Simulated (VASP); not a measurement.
Runs of VASP 6.6.1 on CsSnI3. The structure is that of space group Pm-3m (No. 221), or close to it. The cells are those of the table. 

```tsv
cell	gap on the mesh (eV)	pressure (GPa)
a = 6.072 Å, 5 atoms	none	(a)
a = 5.878 Å, 5 atoms	none	3.2
a = 5.944 Å, 5 atoms	none	2.2
a = 6.009 Å, 5 atoms	none	1.3
```

Alike in all rows: task single point; level PBEsol; potentials or basis VASP PAW PBE potentials, release 64 (Cs_sv, Sn_d, I); no spin polarisation; k mesh 6 × 6 × 6; cutoff (eV) 520; smearing gaussian 0.01 eV.

**Question.** Estimate the missing entries.

**Answer.** (a) 0.6.

Caveats: semilocal functionals underestimate gaps, and a narrow one can read as zero; the PAW data sets were made with another functional, which shifts forces and pressure a little; spin-orbit coupling is left out, which moves the levels of the heavy elements; the cell stands under pressure (at least some runs).

A k mesh can miss the band edges, and the runs leave out spin-orbit coupling on Cs, I, Sn.

A gap of «none» marks levels without a gap at the run's occupations.

Time and hardware: 4 timed runs behind this (PBEsol single point; inputs of 5 atoms) took 63 to 77 s of wall time each, on one MPI rank of Intel Xeon 6975P-C (Granite Rapids). Launch command: `mpirun -np 1 vasp_std > vasp.out`. The hosts were shared with other jobs.
